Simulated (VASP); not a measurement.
Crystal: AlP.

```
P Al
1.0
     0.00000    2.72550    2.72550
     2.72550    0.00000    2.72550
     2.72550    2.72550    0.00000
P Al
1 1
Direct
  0.75000 0.75000 0.75000
  0.00000 0.00000 0.00000
```

| Quantity | Value |
| --- | --- |
| Program | VASP 6.6.1 |
| Task | relaxation of cell and atoms |
| Functional | revPBE |
| Potentials or basis | VASP PAW PBE potentials, release 64 (P, Al) |
| Cutoff | 500 eV |
| k mesh | 8 × 8 × 8 |
| Occupations | fermi-dirac, width 0.05 eV |
| Spin | no spin polarisation |

At the start: pressure 3.8 GPa; volume 20.25 Å³/atom.

**Question.** Where does the relaxation end?

**Answer.** Over 3 steps the energy falls by 10.2 meV/atom and the volume is 21.14 Å³/atom (+4.4 %); space group F-43m (No. 216, to 0.05 Å).

The path:
| step | energy change (eV) | largest force (eV/Å) | pressure (GPa) | volume (Å³) |
| --- | --- | --- | --- | --- |
| 1 | 0.0000 | 0.0000 | 3.80 | 40.49 |
| 2 | -0.0137 | 0.0000 | -1.93 | 43.37 |
| 3 | -0.0204 | 0.0000 | 0.00 | 42.28 |

Final structure:
```
P Al
1.0
     0.00000    2.76508    2.76508
     2.76508    0.00000    2.76508
     2.76508    2.76508    0.00000
P Al
1 1
Direct
  0.75000 0.75000 0.75000
  0.00000 0.00000 0.00000
```

Caveat: the PAW data sets were made with another functional, which shifts forces and pressure a little.

Time and hardware: the revPBE cell relaxation behind this (2 atoms in its input) needed 13 s on one MPI rank of AMD EPYC 9R45 (Zen 5). The command was `mpirun -np 1 vasp_std > vasp.out`. The host was shared with other jobs, which can slow a run.
